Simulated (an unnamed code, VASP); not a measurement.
AlH9C3 in VASP and in the unnamed code

```xyz
13
Lattice="15.2820 0.0000 0.0000 0.0000 15.7820 0.0000 0.0000 0.0000 16.2820" Properties=species:S:1:pos:R:3 pbc="T T T"
Al    7.6869    7.9580    8.1334
C     8.4187    6.6257    9.3810
C     6.0908    8.9812    8.6564
C     8.5071    8.2573    6.3715
H     9.2833    6.0821    8.9764
H     8.7343    7.0963   10.3259
H     7.6554    5.8802    9.6565
H     5.9365    9.8805    8.0442
H     5.1870    8.3590    8.5443
H     6.1199    9.2884    9.7124
H     7.8192    7.9524    5.5654
H     9.4446    7.7029    6.2271
H     8.7166    9.3247    6.1992
```

Alike in both runs: task single point; functional RPBE; k mesh 1 × 1 × 1; occupations gaussian, width 0.005 eV; no spin polarisation.

```csv
,VASP,unnamed code
version,VASP 6.6.1,unnamed code
potentials or method,"VASP PAW PBE potentials, release 64 (Al, C, H)","scalar-relativistic, plane waves, PAW"
plane-wave cutoff (eV),520,420
valence electrons in the cell,24,24
```

The unnamed code gave:

- rms of the force components (eV/Å): 0.042

Q: Estimate VASP's values.

A: rms of the force components (eV/Å): 0.043.

VASP's potentials were made for PBE, not for RPBE. Atom by atom the forces differ by 0.017 eV/Å (rms over components).

How long it took:

- unnamed code: 4.4 s of wall time on 1 NVIDIA H100 GPU, with 2 threads of an AMD EPYC 7R13 (Zen 3).

Each time is that of a single run on a host shared with other jobs, which can slow it. A time includes anything else that the run computed. The unnamed code was a development build.
